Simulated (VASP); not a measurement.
# Li7CaNb8O24 (a cell with a defect) in VASP: further runs, part 2 of 2

VASP 6.6.1. Earlier steps stand in the parts before.

## Step 3: Single point, PBE, collinear spin

The input, INCAR:

```
PREC = Accurate ; ENCUT = 650
EDIFF = 1E-6 ; ISMEAR = 0
SIGMA = 0.01 ; LREAL = Auto
LASPH = T ; NELM = 200
ALGO = Normal ; ISIF = 2
LWAVE = F ; LCHARG = T
ISPIN = 2 ; MAGMOM = 0 0 0 0 0 0 0 0.11 0.1 0.13 0.14 0.13 0.13 0.16 0.15 -0.01 0 0 0 -0.01 0 -0.01 0 0 0 -0.01 0 -0.01 0 0 0.01 -0.01 0 -0.01 -0.01 0.01 0 -0.01 0 0
LORBIT = 11 ; NUPDOWN = 2.0
LMAXMIX = 4 ; GGA = PE
LELF = T ; LVHAR = T
NBANDS = 170 ; NELECT = 280.0
GGA_COMPAT = F ; ISYM = -1
```

The input, KPOINTS:

```
explicit points
1
Reciprocal
  0.25000000   0.25000000   0.25000000 1
```

The input, POSCAR:

```
Li7CaNb8O24
1.0
    2.5949501400      1.4981951600      4.6722232500
   -5.1899002700      2.9963903200      9.3444465000
    0.0000000000     -5.9927806400      9.3444465000
Li Nb O Ca
7 8 24 1
Direct
    0.7164349527      0.3633524533      0.3636800058
    0.2168040971      0.1145146954      0.1105889648
    0.7400614836      0.3634006903      0.8524284848
    0.2282269613      0.1147970612      0.6047254907
    0.7112936876      0.8603141906      0.3677633355
    0.2150682741      0.6108989070      0.1153212269
    0.7216154817      0.8523528395      0.8615825189
    1.0274702416      0.5026266442      0.4960380045
    0.5067507622      0.2503182830      0.2525865600
    0.9962902950      0.4970935293      1.0138169113
    0.5179612581      0.2417342282      0.7606372279
    0.9883498672      1.0139341079      0.5000854459
    0.5073936823      0.7635982039      0.2429028715
    1.0060545447      1.0035042940      1.0028984821
    0.4816262453      0.7535046637      0.7596283725
    0.2850542914      0.3191398588      0.4402268490
    0.6265568444      0.4448535452      0.1402327051
    0.8912457977      0.1434302736      0.3120409640
    0.3885599048      0.0701411187      0.3909346877
    0.7686618404      0.1942652351      0.0683990133
    0.1343780303      0.3854152709      0.1960834833
    0.2619436366      0.3207058121      0.9414628218
    0.6845483464      0.4235763181      0.6428460306
    0.9021298824      0.1344557710      0.8161043557
    0.3984336848      0.0613503955      0.8890120866
    0.7708701420      0.1919618762      0.5696464123
    0.1637814264      0.3896103077      0.6892218506
    0.2801843748      0.8377291398      0.4248923744
    0.6367116397      0.9474641606      0.1305295548
    0.8874622572      0.6388244111      0.3215881105
    0.3949855003      0.5726469140      0.3903042845
    0.7743836938      0.6907741266      0.0711079077
    0.1356189296      0.8865168145      0.1928203556
    0.2514671437      0.8212486864      0.9430795419
    0.6461629592      0.9387897317      0.6313883898
    0.8454058842      0.6422818010      0.8368936846
    0.3783769453      0.5662248665      0.8830079626
    0.7648279201      0.6868404935      0.5756711042
    0.1316806188      0.8817249362      0.6905906555
    0.2406465512      0.6168233437      0.6199709108
```

Potentials or basis: VASP PAW PBE potentials, release 64 (Li_sv, Nb_sv, O, Ca_sv).

Started as:

```
$ cat potpaw_PBE.64/Li_sv/POTCAR potpaw_PBE.64/Nb_sv/POTCAR potpaw_PBE.64/O/POTCAR potpaw_PBE.64/Ca_sv/POTCAR > POTCAR
$ mpirun -np 1 vasp_std > vasp.out
```

OUTCAR:

```text
PREC = Accurate
   ENCUT = 650
   EDIFF = 1E-6
   ISMEAR = 0
   LREAL = Auto
   LASPH = T
   NELM = 200
   ISIF = 2
   ISPIN = 2
   LORBIT = 11
   NUPDOWN = 2.0
   GGA = PE
   NELECT = 280.0
   ISYM = -1

 ion  position               nearest neighbor table
   1  0.716  0.363  0.364-  21 2.04  26 2.04  31 2.04
   2  0.217  0.115  0.111-  18 1.99  22 2.03  29 2.04
   3  0.740  0.363  0.852-  37 2.05  27 2.07  20 2.08  23 2.19
   4  0.228  0.115  0.605-  16 2.02  24 2.04  35 2.08  19 2.26
   5  0.711  0.860  0.368-  19 2.04  38 2.06  33 2.10  28 2.23
   6  0.215  0.611  0.115-  17 2.02  30 2.03  34 2.05
   7  0.722  0.852  0.862-  39 2.04  25 2.05  32 2.05  36 2.17
   8  0.027  0.503  0.496-  30 1.93  16 1.93  23 1.96  31 2.05  38 2.08  27 2.12
[... 560 lines left out ...]
     -0.00355     -2.93808      7.78987        -0.001446     -0.000318      0.000309
     -2.61917      1.43957     14.79903         0.001765     -0.000177     -0.002384
     -2.61241      1.46161      7.79097        -0.001397      0.001821     -0.004672
[... 32 lines left out ...]
     -4.23436     -1.29928     15.30766         0.011018      0.011748     -0.001318
     -2.57679     -1.50657     12.68151        -0.006868      0.008132      0.004307
 -----------------------------------------------------------------------------------
    total drift:                               -0.012615     -0.002091     -0.003533

  FREE ENERGIE OF THE ION-ELECTRON SYSTEM (eV)
  ---------------------------------------------------
  free  energy   TOTEN  =      -313.7689845196 eV

  energy  without entropy=     -313.7689845196  energy(sigma->0) =     -313.76898452

 total charge

# of ion       s       p       d       tot
------------------------------------------
    1        2.015   0.049   0.000   2.064
    2        2.016   0.050   0.000   2.066
    3        2.014   0.046   0.000   2.059
    4        2.015   0.047   0.000   2.062
    5        2.014   0.046   0.000   2.060
    6        2.015   0.048   0.000   2.063
[... 32 lines left out ...]
   39        1.564   3.507   0.000   5.071
   40        2.040   5.889   0.350   8.279
--------------------------------------------------
tot         71.319 139.619  17.122 228.060

 magnetization (x)

# of ion       s       p       d       tot
------------------------------------------
    1       -0.000   0.000   0.000   0.000
    2       -0.000   0.000   0.000   0.000
    3       -0.000   0.000   0.000   0.000
    4       -0.000   0.000   0.000   0.000
    5       -0.000   0.000   0.000   0.000
    6       -0.000   0.000   0.000   0.000
[... 32 lines left out ...]
   39       -0.000  -0.003   0.000  -0.003
   40       -0.000   0.000   0.003   0.003
--------------------------------------------------
tot          0.008  -0.077   1.685   1.617
```

stdout:

```text
POSCAR found type information on POSCAR LiNbO Ca
 POSCAR found :  4 types and      40 ions
 scaLAPACK will be used
 LDA part: xc-table for (Slater+PW92), standard interpolation
 POSCAR, INCAR and KPOINTS ok, starting setup
 FFT: planning ... GRIDC
 FFT: planning ... GRID_SOFT
 FFT: planning ... GRID
 WAVECAR not read
 entering main loop
 the old and the new charge density differ
 old charge density:   279.00000 new  280.00000
    0.537E+01
```

Wall time 8.8 min (1 thread of Intel Xeon 6975P-C (Granite Rapids), shared host); peak memory 1.3 GiB.

Results:

```yaml
Free_energy: -313.7690 eV
Largest_force: 0.067 eV/Å
Net_moment: 2.00 μB per cell
Site_moments: Li +0.00; Nb +0.18, +0.17, +0.21, +0.23, +0.20, +0.26, +0.25 (each value once); O -0.01, +0.00, -0.00, -0.02 (each value once); Ca +0.00 μB
Valence_electrons_inside_the_program's_atomic_spheres: Li 2.06, 2.07 (each value once); Nb 10.44, 10.43 (each value once); O 5.08, 5.07, 5.09, 5.10, 5.06 (each value once); Ca 8.28
```

Forces on the atoms (eV/Å):
```
Li  -0.001 -0.001 -0.004
Li  -0.001 -0.005 -0.006
Li  -0.003  0.004 -0.001
Li  -0.001  0.000  0.000
Li   0.002  0.000 -0.002
Li  -0.001  0.002 -0.005
Li   0.004 -0.003 -0.005
Nb   0.000  0.005  0.001
Nb  -0.005 -0.003  0.036
Nb  -0.021 -0.023  0.006
Nb   0.000  0.029 -0.006
Nb  -0.003  0.000  0.007
Nb  -0.002 -0.015 -0.002
Nb   0.009  0.002 -0.009
Nb   0.007  0.004  0.028
O   -0.020  0.011  0.002
O    0.018  0.006 -0.004
O   -0.014 -0.015 -0.012
O   -0.014  0.010  0.002
O   -0.005 -0.011  0.001
O    0.015  0.013 -0.004
O   -0.008  0.008  0.008
O    0.059  0.021  0.023
O    0.000 -0.015 -0.001
O   -0.006  0.008  0.001
O    0.008 -0.015 -0.003
O    0.023 -0.004 -0.022
O   -0.025  0.059  0.003
O    0.016 -0.013 -0.008
O    0.004 -0.023  0.003
O   -0.015  0.019 -0.026
O   -0.006 -0.024  0.007
O    0.029  0.004  0.010
O   -0.004  0.017 -0.008
O    0.006  0.002 -0.006
O   -0.029 -0.056  0.005
O   -0.011  0.004 -0.003
O   -0.005 -0.020 -0.011
O    0.011  0.012 -0.001
Ca  -0.007  0.008  0.004
```

Caveat: the cell carries a net charge on a neutralising background, which shifts energy and pressure; the cell is charged against a uniform background, so pressure and absolute levels hang on convention; the moment is held away from its start; the total moment is fixed, so each spin has its own Fermi level and the state may be an excited one.

## Step 4: Single point, PBE0

The input, POSCAR:

```
Li7CaNb8O24
1.0
    2.5949501352      1.4981951591      4.6722232478
   -5.1899002704      2.9963903182      9.3444464955
    0.0000000000     -5.9927806363      9.3444464955
Li Nb O Ca
7 8 24 1
Direct
    0.7237864354      0.3567916191      0.3665778390
    0.2081059328      0.1177746134      0.1140148021
    0.7401651079      0.3580354400      0.8535824793
    0.2128651517      0.1189139466      0.6069726435
    0.7148214740      0.8573619427      0.3686888347
    0.2033160178      0.6115764298      0.1182240620
    0.7208861009      0.8488809398      0.8646660080
    1.0248092189      0.5016286257      0.4980158729
    0.5098988071      0.2451490599      0.2549868489
    0.9841699417      0.4985696021      1.0180733986
    0.5136800289      0.2387233794      0.7654908809
    0.9767472174      1.0120098834      0.5065475675
    0.5055616931      0.7597267470      0.2473059445
    0.9974789073      1.0024928073      1.0060076465
    0.4814152431      0.7479666574      0.7618302286
    0.2896787934      0.3221959436      0.4369576902
    0.6211499008      0.4497525228      0.1369758019
    0.8872484188      0.1477569694      0.3125178019
    0.3925406815      0.0689423649      0.3882344743
    0.7863077836      0.1931566085      0.0674649881
    0.1406700990      0.3813793085      0.1941566736
    0.2673354914      0.3233302657      0.9383704538
    0.6851520514      0.4287098969      0.6397917228
    0.8960743253      0.1407062756      0.8162394198
    0.4018838866      0.0599374392      0.8862738159
    0.7909785033      0.1903062442      0.5705818979
    0.1671980657      0.3886347839      0.6882605829
    0.2757175491      0.8416393343      0.4212087974
    0.6322583884      0.9509901243      0.1296447813
    0.8866086065      0.6413841843      0.3221764746
    0.4008613050      0.5713019980      0.3893812844
    0.7933699765      0.6895499520      0.0705558507
    0.1442228772      0.8794787132      0.1893346256
    0.2474278373      0.8268309651      0.9363220399
    0.6335752261      0.9461170233      0.6288416555
    0.8370510756      0.6466549874      0.8368041238
    0.3833799828      0.5651221935      0.8777077172
    0.7804939868      0.6907341854      0.5719324142
    0.1311316942      0.8742054768      0.6895779050
    0.2354562958      0.6183205453      0.6224419502
```

The input, INCAR.step1:

```
SYSTEM = Li7CaNb8O24
PREC = Accurate
ENCUT = 650
EDIFF = 1E-5
ISMEAR = -1
SIGMA = 0.01
LREAL = Auto
LASPH = .TRUE.
NELM = 120
ALGO = Normal
ISIF = 2
LWAVE = .TRUE.
NBANDS = 166
GGA = PE
NELECT = 280.0
GGA_COMPAT = .FALSE.
ISYM = -1
```

The input, INCAR.step2:

```
SYSTEM = Li7CaNb8O24
PREC = Accurate
ENCUT = 650
EDIFF = 1E-6
ISMEAR = -1
SIGMA = 0.01
LREAL = Auto
LASPH = .TRUE.
NELM = 120
ALGO = Normal
ISIF = 2
LWAVE = .FALSE.
LCHARG = .TRUE.
GGA = PE
LHFCALC = .TRUE.
AEXX = 0.25
PRECFOCK = Fast
LELF = .TRUE.
LVHAR = .TRUE.
NBANDS = 166
ISTART = 1
NELECT = 280.0
GGA_COMPAT = .FALSE.
ISYM = -1
```

KPOINTS is that of step 3.

Potentials or basis: VASP PAW PBE potentials, release 64 (Li_sv, Nb_sv, O, Ca_sv).

Started as:

```
$ cat potpaw_PBE.64/Li_sv/POTCAR potpaw_PBE.64/Nb_sv/POTCAR potpaw_PBE.64/O/POTCAR potpaw_PBE.64/Ca_sv/POTCAR > POTCAR
$ cp INCAR.step1 INCAR
$ mpirun -np 1 vasp_std > vasp.out
$ cp INCAR.step2 INCAR
$ mpirun -np 1 vasp_std > vasp.out
```

OUTCAR:

```text
SYSTEM = Li7CaNb8O24
   PREC = Accurate
   ENCUT = 650
   EDIFF = 1E-6
   ISMEAR = -1
   LREAL = Auto
   LASPH = .TRUE.
   NELM = 120
   ISIF = 2
   GGA = PE
   LHFCALC = .TRUE.
   AEXX = 0.25
   PRECFOCK = Fast
   ISTART = 1
   NELECT = 280.0
   ISYM = -1

[... 397 lines left out ...]
  -------------------------------------------------------------------------------------
  Total       -1.2947366      1.8943736     -5.4961894      0.2128897      0.1531500      0.9171399
  in kB       -4.7583870      6.9621596    -20.1994730      0.7824076      0.5628534      3.3706523
  external PRESSURE =      -5.9985668 kB  Pullay stress =       0.0000000 kB

 VOLUME and BASIS-vectors are now :
 -----------------------------------------------------------------------------
  energy-cutoff  :      650.00
  volume of cell :      435.95
      direct lattice vectors                 reciprocal lattice vectors
     2.594950135  1.498195159  4.672223248     0.192681930  0.111244964  0.071343623
    -5.189900270  2.996390318  9.344446495    -0.096340965  0.055622482  0.035671811
     0.000000000 -5.992780636  9.344446495    -0.000000000 -0.111244964  0.035671811

 POSITION                                       TOTAL-FORCE (eV/Angst)
 -----------------------------------------------------------------------------------
      0.02648     -0.04336     10.14118         0.003233      0.000625      0.006531
     -0.07121     -0.01858      3.13826        -0.003405      0.000966      0.008407
      0.06252     -2.93361     14.78012        -0.006462     -0.004230     -0.005307
     -0.06478     -2.96223      7.77756        -0.018800     -0.002832      0.003240
     -2.59470      1.43046     14.79657        -0.012074     -0.004646     -0.004978
     -2.64643      1.42864      7.76952        -0.005252      0.007608      0.001137
[... 32 lines left out ...]
     -4.19676     -1.31657     15.22537         0.167789      0.184483      0.006851
     -2.59802     -1.52467     12.69434        -0.004666     -0.000320     -0.007203
 -----------------------------------------------------------------------------------
    total drift:                                0.006468      0.006345      0.000919

  FREE ENERGIE OF THE ION-ELECTRON SYSTEM (eV)
  ---------------------------------------------------
  free  energy   TOTEN  =      -405.9492316532 eV

  energy  without entropy=     -405.9492316532  energy(sigma->0) =     -405.94923165
```

OUTCAR.step1:

```text
SYSTEM = Li7CaNb8O24
   PREC = Accurate
   ENCUT = 650
   EDIFF = 1E-5
   ISMEAR = -1
   LREAL = Auto
[... 417 lines left out ...]
     -2.64643      1.42864      7.76952        -0.000370      0.002692     -0.002770
[... 32 lines left out ...]
     -4.19676     -1.31657     15.22537         0.005397      0.008442     -0.005171
     -2.59802     -1.52467     12.69434        -0.004459      0.005650      0.008402
 -----------------------------------------------------------------------------------
    total drift:                                0.007566      0.008996      0.003355

  FREE ENERGIE OF THE ION-ELECTRON SYSTEM (eV)
  ---------------------------------------------------
  free  energy   TOTEN  =      -313.8084650331 eV

  energy  without entropy=     -313.8084648353  energy(sigma->0) =     -313.80846493
```

It took 17 min on 1 thread of Intel Xeon 6975P-C (Granite Rapids), shared host; peak memory 1 GiB.

What came out:

```
Free energy   : -405.9492 eV
Largest force : 0.447 eV/Å
```

Forces on the atoms (eV/Å):
```
Li   0.003  0.001  0.007
Li  -0.003  0.001  0.008
Li  -0.006 -0.004 -0.005
Li  -0.019 -0.003  0.003
Li  -0.012 -0.005 -0.005
Li  -0.005  0.008  0.001
Li   0.016 -0.008 -0.007
Nb   0.087 -0.045 -0.181
Nb   0.054 -0.029 -0.134
Nb  -0.087 -0.114 -0.064
Nb   0.128 -0.088  0.014
Nb   0.048 -0.091 -0.047
Nb  -0.128  0.115 -0.079
Nb   0.063 -0.116 -0.125
Nb   0.021 -0.258  0.043
O   -0.279  0.126  0.077
O    0.331  0.215  0.129
O   -0.140 -0.295 -0.070
O   -0.320  0.282  0.136
O    0.003 -0.365  0.051
O    0.226  0.165  0.028
O   -0.092  0.197 -0.061
O    0.200  0.300  0.126
O   -0.177 -0.288 -0.108
O   -0.329  0.195  0.120
O    0.116 -0.276 -0.111
O    0.185  0.130 -0.009
O   -0.159  0.097 -0.020
O    0.312  0.145  0.073
O    0.045 -0.351  0.076
O   -0.294  0.027 -0.041
O    0.035 -0.319 -0.022
O    0.253  0.191  0.067
O   -0.149  0.220 -0.012
O    0.258  0.272  0.177
O   -0.097 -0.172 -0.093
O   -0.344  0.184  0.119
O    0.097 -0.228 -0.062
O    0.168  0.184  0.007
Ca  -0.005  0.000 -0.007
```

Levels at points of the mesh, in eV from the Fermi level:
```
           k point  band 137  band 138  band 139  band 140  band 141  band 142  band 143  band 144
(0.25, 0.25, 0.25)     -4.90     -4.86     -4.80     -0.44      1.20      1.27      1.32      1.35
```

Caveat: the cell carries a net charge on a neutralising background, which shifts energy and pressure; the cell is charged against a uniform background, so pressure and absolute levels hang on convention; the PAW data sets were made with another functional, which shifts forces and pressure a little.

## Step 5: Single point, PBE0

The input, POSCAR:

```
Li7CaNb8O24
1.0
    2.5949501352      1.4981951591      4.6722232478
   -5.1899002704      2.9963903182      9.3444464955
    0.0000000000     -5.9927806363      9.3444464955
Li Nb O Ca
7 8 24 1
Direct
    0.7173894886      0.3642915926      0.3607509457
    0.2116973972      0.1116892976      0.1090482545
    0.7338275848      0.3622231190      0.8524619527
    0.2266306820      0.1120840394      0.6026036804
    0.7083574627      0.8600109969      0.3670260193
    0.2111697661      0.6087364932      0.1153724877
    0.7174316360      0.8517489307      0.8605915952
    1.0249914742      0.4967226187      0.4942901977
    0.5023426335      0.2493767022      0.2472302775
    0.9922707869      0.4921191424      1.0121587250
    0.5158042177      0.2379922194      0.7552842201
    0.9837090188      1.0126728101      0.4954140082
    0.5001695440      0.7597042406      0.2408216084
    0.9977741063      0.9998641205      1.0005515503
    0.4771716842      0.7506680714      0.7569823680
    0.2939249248      0.3182553119      0.4417493782
    0.6268105150      0.4452762764      0.1449325041
    0.8890820793      0.1446917447      0.3128021191
    0.3880609256      0.0737454773      0.3892534988
    0.7776924409      0.1953964635      0.0670822590
    0.1337695499      0.3906516507      0.1961393322
    0.2690223648      0.3218938107      0.9421750276
    0.6844551723      0.4263289248      0.6450915052
    0.8993141807      0.1343830668      0.8180494731
    0.3977181215      0.0633485061      0.8893094586
    0.7858591743      0.1937816564      0.5673314100
    0.1680185915      0.3875716790      0.6911916014
    0.2872147217      0.8394862957      0.4270344608
    0.6365351989      0.9479358393      0.1330109271
    0.8824584642      0.6378642379      0.3265388859
    0.3888119776      0.5763737730      0.3897842962
    0.7803866455      0.6943640443      0.0711808604
    0.1340417646      0.8899911540      0.1938073336
    0.2645994538      0.8201913318      0.9457281760
    0.6466270842      0.9419903051      0.6330791388
    0.8492912338      0.6407251045      0.8406522320
    0.3796228479      0.5683866101      0.8845858099
    0.7717278328      0.6895931362      0.5790390584
    0.1329098198      0.8837353200      0.6933183566
    0.2367875115      0.6168738855      0.6192850061
```

The input, INCAR.step1:

```
SYSTEM = Li7CaNb8O24
PREC = Accurate
ENCUT = 650
EDIFF = 1E-5
ISMEAR = -1
SIGMA = 0.01
LREAL = Auto
LASPH = .True.
NELM = 120
ALGO = Normal
ISIF = 2
LWAVE = .True.
LCHARG = .False.
GGA = PE
NELECT = 278.0
NBANDS = 166
GGA_COMPAT = .False.
ISYM = -1
```

The input, INCAR.step2:

```
SYSTEM = Li7CaNb8O24
PREC = Accurate
ENCUT = 650
EDIFF = 1E-6
ISMEAR = -1
SIGMA = 0.01
LREAL = Auto
LASPH = .True.
NELM = 120
ALGO = Normal
ISIF = 2
LWAVE = .False.
LCHARG = .False.
GGA = PE
LHFCALC = .True.
AEXX = 0.25
PRECFOCK = Fast
ISTART = 1
NELECT = 278.0
NBANDS = 166
GGA_COMPAT = .False.
ISYM = -1
```

KPOINTS is that of step 4.

Started as:

```
$ cat potpaw_PBE.64/Li_sv/POTCAR potpaw_PBE.64/Nb_sv/POTCAR potpaw_PBE.64/O/POTCAR potpaw_PBE.64/Ca_sv/POTCAR > POTCAR
$ cp INCAR.step1 INCAR
$ mpirun -np 1 vasp_std > vasp.out
$ cp INCAR.step2 INCAR
$ mpirun -np 1 vasp_std > vasp.out
```

It took 20 min on 1 thread of Intel Xeon 6975P-C (Granite Rapids), shared host; peak memory 1 GiB.

The run converged. Its results:

| Quantity | Value |
| --- | --- |
| Free energy | -420.2183 eV |
| Largest force | 0.448 eV/Å |

Forces on the atoms (eV/Å):
```
Li   0.004 -0.011 -0.003
Li  -0.012 -0.004  0.005
Li  -0.003  0.002 -0.012
Li  -0.014  0.010 -0.002
Li  -0.014 -0.011 -0.013
Li  -0.009  0.001 -0.002
Li   0.010 -0.016 -0.007
Nb   0.107  0.003 -0.263
Nb   0.101 -0.039 -0.136
Nb  -0.022 -0.055 -0.185
Nb   0.040  0.000 -0.147
Nb  -0.008  0.055 -0.161
Nb  -0.041  0.159 -0.171
Nb   0.041 -0.010 -0.252
Nb  -0.008 -0.070 -0.197
O   -0.413  0.120  0.117
O    0.329  0.294  0.077
O    0.015 -0.400  0.055
O   -0.315  0.275  0.064
O   -0.078 -0.373  0.090
O    0.297  0.159 -0.017
O   -0.335  0.075  0.114
O    0.196  0.291  0.045
O   -0.014 -0.388  0.016
O   -0.319  0.265  0.089
O    0.023 -0.350 -0.001
O    0.371  0.081  0.058
O   -0.300  0.067  0.026
O    0.312  0.239  0.054
O    0.116 -0.371  0.089
O   -0.268  0.118 -0.021
O   -0.137 -0.409  0.122
O    0.402  0.147  0.083
O   -0.336  0.151  0.079
O    0.237  0.299  0.112
O    0.064 -0.281  0.026
O   -0.336  0.234  0.089
O   -0.081 -0.332  0.092
O    0.407  0.073  0.108
Ca  -0.006  0.004 -0.019
```

Levels at points of the mesh, in eV from the Fermi level:
| k point | band 137 | band 138 | band 139 | band 140 | band 141 | band 142 |
| --- | --- | --- | --- | --- | --- | --- |
| (0.25, 0.25, 0.25) | -0.37 | -0.34 | -0.30 | 5.62 | 5.76 | 5.78 |

Caveat: the cell carries a net charge on a neutralising background, which shifts energy and pressure; the cell is charged against a uniform background, so pressure and absolute levels hang on convention; the PAW data sets were made with another functional, which shifts forces and pressure a little.
